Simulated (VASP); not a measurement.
# Si2Mo (P6_2) in VASP: single point with r2SCAN

Aim: the single point of Si2Mo with r2SCAN.

All numbers are computed with VASP 6.6.1; they aren't measurements. Logs are shortened: lines on timing, memory, paths and dates and some standing lists are left out, and cuts for length are marked.

## 1. The cell of the first run

The structure is hexagonal, space group P6_2 (No. 171). Conventional cell: a = 4.584 Å, b = 4.584 Å, c = 6.577 Å, α = 90.00°, β = 90.00°, γ = 120.00°. Within 3.0 Å of Si (site symmetry 1) lie 5 Mo at 2.25 to 2.89 Å and 5 Si at 2.55 to 2.67 Å. Within 3.0 Å of Mo (site symmetry 2) lie 10 Si at 2.25 to 2.89 Å.

## 2. Single point, r2SCAN (all Si atoms moved +0.375 Å, as atom 1 along Cartesian [0 0 1])

Input file POSCAR:

```
Si2Mo
1.0
    4.5839769341      0.0000000000      0.0000000000
   -2.2919884671      3.9698404753      0.0000000000
    0.0000000000      0.0000000000      6.5768413691
Si Mo
6 3
Direct
    0.1638603720      0.8361396280      0.8903515856
    0.3277207440      0.1638603720      0.2236849189
    0.8361396280      0.6722792560      0.5570182522
    0.8361396280      0.1638603720      0.8903515856
    0.6722792560      0.8361396280      0.2236849189
    0.1638603720      0.3277207440      0.5570182522
    0.5000000000      0.0000000000      0.5000000000
    0.0000000000      0.5000000000      0.1666666667
    0.5000000000      0.5000000000      0.8333333333
```

Input file INCAR.step1:

```
SYSTEM = Si2Mo
PREC = Accurate
ENCUT = 550
ISMEAR = 0
SIGMA = 0.03
LREAL = .FALSE.
LASPH = .TRUE.
NELM = 120
NBANDS = 43
GGA = PE
ALGO = Normal
EDIFF = 1E-5
LWAVE = .TRUE.
LCHARG = .FALSE.
GGA_COMPAT = .FALSE.
```

Input file INCAR.step2:

```
SYSTEM = Si2Mo
PREC = Accurate
ENCUT = 550
EDIFF = 1E-6
ISMEAR = 0
SIGMA = 0.03
LREAL = .FALSE.
LASPH = .TRUE.
NELM = 120
ALGO = Normal
ISIF = 2
LWAVE = .FALSE.
LCHARG = .FALSE.
METAGGA = R2SCAN
LMIXTAU = .TRUE.
NBANDS = 43
ISTART = 1
GGA_COMPAT = .FALSE.
```

Input file KPOINTS:

```
Automatic mesh
0
G
  12 12 6
  0 0 0
```

Potentials or basis: VASP PAW PBE potentials, release 64 (Si, Mo_sv).

Launch:

```sh
cat potpaw_PBE.64/Si/POTCAR potpaw_PBE.64/Mo_sv/POTCAR > POTCAR
cp INCAR.step1 INCAR
mpirun -np 1 vasp_std > vasp.out
cp INCAR.step2 INCAR
mpirun -np 1 vasp_std > vasp.out
```

OUTCAR:

```text
SYSTEM = Si2Mo
   PREC = Accurate
   ENCUT = 550
   EDIFF = 1E-6
   ISMEAR = 0
   LREAL = .FALSE.
   LASPH = .TRUE.
   NELM = 120
   ISIF = 2
   METAGGA = R2SCAN
   ISTART = 1

 ion  position               nearest neighbor table
   1  0.164  0.836  0.890-   8 2.25   2 2.55   3 2.55   4 2.60   9 2.66   9 2.66   4 2.67   4 2.67
                             9 2.70   7 2.89   5 3.14   6 3.14
   2  0.328  0.164  0.224-   7 2.25   1 2.55   6 2.55   5 2.60   8 2.66   8 2.66   5 2.67   5 2.67
                             8 2.70   9 2.89   3 3.14   4 3.14
   3  0.836  0.672  0.557-   9 2.25   5 2.55   1 2.55   6 2.60   7 2.66   7 2.66   6 2.67   6 2.67
                             7 2.70   8 2.89   2 3.14   4 3.14
   4  0.836  0.164  0.890-   8 2.25   5 2.55   6 2.55   1 2.60   9 2.66   9 2.66   1 2.67   1 2.67
                             9 2.70   7 2.89   2 3.14   3 3.14
   5  0.672  0.836  0.224-   7 2.25   4 2.55   3 2.55   2 2.60   8 2.66   8 2.66   2 2.67   2 2.67
                             8 2.70   9 2.89   6 3.14   1 3.14
   6  0.164  0.328  0.557-   9 2.25   2 2.55   4 2.55   3 2.60   7 2.66   7 2.66   3 2.67   3 2.67
                             7 2.70   8 2.89   5 3.14   1 3.14
   7  0.500  0.000  0.500-   2 2.25   5 2.25   6 2.66   3 2.66   6 2.66   3 2.66   6 2.70   3 2.70
                             1 2.89   4 2.89   8 3.17   8 3.17   9 3.17   9 3.17
   8  0.000  0.500  0.167-   1 2.25   4 2.25   2 2.66   5 2.66   5 2.66   2 2.66   5 2.70   2 2.70
                             3 2.89   6 2.89   7 3.17   7 3.17   9 3.17   9 3.17
   9  0.500  0.500  0.833-   3 2.25   6 2.25   1 2.66   4 2.66   1 2.66   4 2.66   4 2.70   1 2.70
                             5 2.89   2 2.89   7 3.17   7 3.17   8 3.17   8 3.17

  LATTYP: Found a hexagonal cell.
 ALAT       =     4.5839769341
 C/A-ratio  =     1.4347457380

  Lattice vectors:

 A1 = (   4.5839769341,   0.0000000000,   0.0000000000)
 A2 = (  -2.2919884671,   3.9698404753,   0.0000000000)
 A3 = (   0.0000000000,   0.0000000000,   6.5768413691)

Analysis of symmetry for initial positions (statically):
=====================================================================
 Subroutine PRICEL returns:
 Original cell was already a primitive cell.

 Routine SETGRP: Setting up the symmetry group for a
 hexagonal supercell.

 Subroutine GETGRP returns: Found  6 space group operations
 (whereof  2 operations were pure point group operations)
 out of a pool of 24 trial point group operations.

The static configuration has the point symmetry C_2 .
 The point group associated with its full space group is C_6 .

Analysis of symmetry for dynamics (positions and initial velocities):
=====================================================================
 Subroutine PRICEL returns:
 Original cell was already a primitive cell.

 Routine SETGRP: Setting up the symmetry group for a
 hexagonal supercell.

 Subroutine GETGRP returns: Found  6 space group operations
 (whereof  2 operations were pure point group operations)
 out of a pool of 24 trial point group operations.

The dynamic configuration has the point symmetry C_2 .
 The point group associated with its full space group is C_6 .

 Subroutine INISYM returns: Found  6 space group operations
 (whereof  2 operations are pure point group operations),
 and found     1 'primitive' translations

----------------------------------------------------------------------------------------

                                     Primitive cell

  volume of cell :     119.6831

  direct lattice vectors                    reciprocal lattice vectors
     4.583976934  0.000000000  0.000000000     0.218151185  0.125949645  0.000000000
    -2.291988467  3.969840475  0.000000000     0.000000000  0.251899291  0.000000000
     0.000000000  0.000000000  6.576841369     0.000000000  0.000000000  0.152048673

  length of vectors
     4.583976934  4.583976934  6.576841369     0.251899291  0.251899291  0.152048673

  position of ions in fractional coordinates (direct lattice)
     0.163860372  0.836139628  0.890351586
     0.327720744  0.163860372  0.223684919
     0.836139628  0.672279256  0.557018252
     0.836139628  0.163860372  0.890351586
     0.672279256  0.836139628  0.223684919
     0.163860372  0.327720744  0.557018252
     0.500000000  0.000000000  0.500000000
     0.000000000  0.500000000  0.166666667
     0.500000000  0.500000000  0.833333333

  ion indices of the primitive-cell ions
   primitive index   ion index
                 1           1
                 2           2
                 3           3
                 4           4
                 5           5
                 6           6
                 7           7
                 8           8
                 9           9

----------------------------------------------------------------------------------------

 KPOINTS: Automatic mesh

Automatic generation of k-mesh.
 Grid dimensions read from file:
 generate k-points for:   12   12    6

 Generating k-lattice:

  Cartesian coordinates                     Fractional coordinates (reciprocal lattice)
     0.018179265  0.010495804  0.000000000     0.083333333  0.000000000  0.000000000
     0.000000000  0.020991608  0.000000000     0.000000000  0.083333333  0.000000000
     0.000000000  0.000000000  0.025341445     0.000000000  0.000000000  0.166666667

  Length of vectors
     0.020991608  0.020991608  0.025341445

  Shift w.r.t. Gamma in fractional coordinates (k-lattice)
     0.000000000  0.000000000  0.000000000

 Subroutine IBZKPT returns following result:
 ===========================================

 Found    104 irreducible k-points:

 Following reciprocal coordinates:
            Coordinates               Weight
  0.000000  0.000000  0.000000      1.000000
  0.083333  0.000000  0.000000      6.000000
  0.166667 -0.000000  0.000000      6.000000
  0.250000  0.000000  0.000000      6.000000
  0.333333 -0.000000  0.000000      6.000000
  0.416667 -0.000000  0.000000      6.000000
[... 16 lines left out ...]
  0.250000  0.250000  0.000000      6.000000
  0.333333  0.250000  0.000000      6.000000
 [... further k-points ...]
   k-points           NKPTS =    104   k-points in BZ     NKDIM =    104   number of bands    NBANDS=     43
   number of dos      NEDOS =    301   number of ions     NIONS =      9
   total plane-waves  NPLWV =  64800
   dimension x,y,z NGX =    36 NGY =   36 NGZ =   50
   dimension x,y,z NGXF=    72 NGYF=   72 NGZF=  100
   ions per type =               6   3
   NGX,Y,Z   is equivalent  to a cutoff of  13.06, 13.06, 12.64 a.u.
   NGXF,Y,Z  is equivalent  to a cutoff of  26.11, 26.11, 25.28 a.u.
 SYSTEM =  Si2Mo
   PREC   = accura    normal or accurate (medium, high low for compatibility)
   ISTART =      1    job   : 0-new  1-cont  2-samecut
   ICHARG =      0    charge: 1-file 2-atom 10-const
   ISPIN  =      1    spin polarized calculation?
   LNONCOLLINEAR =      F non collinear calculations
   LSORBIT =      F    spin-orbit coupling
   LASPH  =      T    aspherical Exc in radial PAW
   ENCUT  =  550.0 eV  40.42 Ry    6.36 a.u.   8.77  8.77 12.58*2*pi/ulx,y,z
   NELM   =    120;   NELMIN=  2; NELMDL=  0     # of ELM steps
   EDIFF  = 0.1E-05   stopping-criterion for ELM
   LREAL  =      F    real-space projection
   EDIFFG = 0.1E-04   stopping-criterion for IOM
   NSW    =      0    number of steps for IOM
   IBRION =     -1    ionic relax: 0-MD 1-quasi-New 2-CG
   NFREE  =      0    steps in history (QN), initial steepest desc. (CG)
   ISIF   =      2    stress and relaxation
   ISYM   =      2    0-nonsym 1-usesym 2-fastsym
   POTIM  = 0.5000    time-step for ionic-motion
   TEBEG  =    0.0;   TEEND  =   0.0 temperature during run
   PSTRESS=    0.0 pullay stress
   NELECT =      66.0000    total number of electrons
   NUPDOWN=      -1.0000    fix difference up-down
   EMIN   =  10.00;   EMAX   =-10.00  energy-range for DOS
   EFERMI =   0.00;   METHOD = LEGACY
   ISMEAR =     0;   SIGMA  =   0.03  broadening in eV -4-tet -1-fermi 0-gaus
   EFERMI_NEDOS =   21; number of points for ismear=-14 and -15
   IALGO  =     38    algorithm
   IMIX   =      4    mixing-type and parameters
     AMIX     =   0.40;   BMIX     =  1.00
     AMIX_MAG =   1.60;   BMIX_MAG =  1.00
  volume/ion in A,a.u.               =      13.30        89.74
  Fermi-wavevector in a.u.,A,eV,Ry     =   1.342492  2.536943 24.521590  1.802286
  Thomas-Fermi vector in A             =   2.470642
   LORBIT       =      0    0 simple, 1 ext, 2 COOP (PROOUT), +10 PAW based schemes
   METAGGA = R2SCAN    functional components
   LHFCALC =     F    Hartree Fock is set to
   AEXX    =    0.0000 exact exchange contribution
   IVDW    =     0    specifies the selected vdW correction
   LEPSILON=     F    determine dielectric tensor
   LRPA    =     F    only Hartree local field effects (RPA)
 non-spin polarized calculation
 Gauss-broadening in eV      SIGMA  =   0.03
  energy-cutoff  :      550.00
  volume of cell :      119.68
 maximum number of plane-waves:      3547
   NGX = 17   NGY = 17   NGZ = 25

 number of electron      65.9999996 magnetization

 Free energy of the ion-electron system (eV)
  ---------------------------------------------------
  ext. energy  EPLUGINS =         0.00000000
  ---------------------------------------------------
  free energy    TOTEN  =      -131.79964423 eV

  energy without entropy =     -131.79964423  energy(sigma->0) =     -131.79964423

 E-fermi :  12.9921     XC(G=0): -13.3852

 val. band max:       12.7880438888   @ k =   0.5000   0.0000   0.5000
 cond. band min:      13.1282168559   @ k =   0.5000   0.0000   0.0000
 fundamental gap:      0.3401729671
 Fermi energy:        12.9920576932

 k-point     1 :       0.0000    0.0000    0.0000
  band No.  band energies     occupation
      1     -50.0770      2.00000
      2     -50.0419      2.00000
      3     -50.0419      2.00000
      4     -23.7044      2.00000
      5     -23.7044      2.00000
      6     -23.6535      2.00000
[... 35 lines left out ...]
     42      15.7585      0.00000
     43      16.5725      0.00000
[... 1017 lines left out ...]
      3     -50.0419      2.00000
      4     -23.7571      2.00000
      5     -23.7086      2.00000
      6     -23.6860      2.00000
[... 35 lines left out ...]
     42      16.6175      0.00000
     43      17.0709      0.00000

 [... further k-points ...]

------------------------ aborting loop because EDIFF is reached ----------------------------------------

  FORCE on cell =-STRESS in cart. coord.  units (eV):
  Direction    XX          YY          ZZ          XY          YZ          ZX
  --------------------------------------------------------------------------------------
  -------------------------------------------------------------------------------------
  Total        3.9684963      3.9684963     20.4367822      0.0000047      0.0000000      0.0000000
  in kB       53.1255835     53.1255835    273.5837212      0.0000628      0.0000000      0.0000000
  external PRESSURE =     126.6116294 kB  Pullay stress =       0.0000000 kB

 VOLUME and BASIS-vectors are now :
 -----------------------------------------------------------------------------
  energy-cutoff  :      550.00
  volume of cell :      119.68
      direct lattice vectors                 reciprocal lattice vectors
     4.583976934  0.000000000  0.000000000     0.218151185  0.125949645  0.000000000
    -2.291988467  3.969840475  0.000000000     0.000000000  0.251899291  0.000000000
     0.000000000  0.000000000  6.576841369     0.000000000  0.000000000  0.152048673

 POSITION                                       TOTAL-FORCE (eV/Angst)
 -----------------------------------------------------------------------------------
     -1.16529      3.31934      5.85570         0.277080      1.615894     -2.958841
      1.12670      0.65050      1.47114        -1.260866      1.047905     -2.958841
      2.29199      2.66884      3.66342         1.537945      0.567989     -2.958841
      3.45728      0.65050      5.85570        -0.277080     -1.615894     -2.958841
      1.16529      3.31934      1.47114         1.260866     -1.047905     -2.958841
     -0.00000      1.30100      3.66342        -1.537945     -0.567989     -2.958841
      2.29199      0.00000      3.28842         0.000000      0.000000      5.917682
     -1.14599      1.98492      1.09614         0.000000      0.000000      5.917682
      1.14599      1.98492      5.48070        -0.000000      0.000000      5.917682
 -----------------------------------------------------------------------------------
    total drift:                               -0.000000     -0.000000     -0.000259

  FREE ENERGIE OF THE ION-ELECTRON SYSTEM (eV)
  ---------------------------------------------------
  free  energy   TOTEN  =      -131.7996442341 eV

  energy  without entropy=     -131.7996442341  energy(sigma->0) =     -131.79964423
```

Run time: 62 min. Hardware: 1 thread of AMD EPYC 9755, shared host; peak memory 0.52 GiB.

What came out:

| Quantity | Value |
| --- | --- |
| Free energy | -131.7996 eV |
| Pressure | 12.7 GPa |
| Largest force | 5.918 eV/Å |
| Band gap on the k mesh | 0.34 eV (least direct gap 0.68 eV) |

Forces on the atoms (eV/Å):
```
Si   0.277  1.616 -2.959
Si  -1.261  1.048 -2.959
Si   1.538  0.568 -2.959
Si  -0.277 -1.616 -2.959
Si   1.261 -1.048 -2.959
Si  -1.538 -0.568 -2.959
Mo   0.000  0.000  5.918
Mo   0.000  0.000  5.918
Mo   0.000  0.000  5.918
```

Stress tensor (GPa, compression positive):
```
 5.31  0.00  0.00
 0.00  5.31  0.00
 0.00  0.00 27.36
```

Caveat: the cell differs from its parent crystal (all Si atoms moved +0.375 Å, as atom 1 along Cartesian [0 0 1]); the stress differs along the axes, from 5 to 27 GPa; the PAW data sets were made with another functional, which shifts forces and pressure a little. A k mesh can miss the band edges.
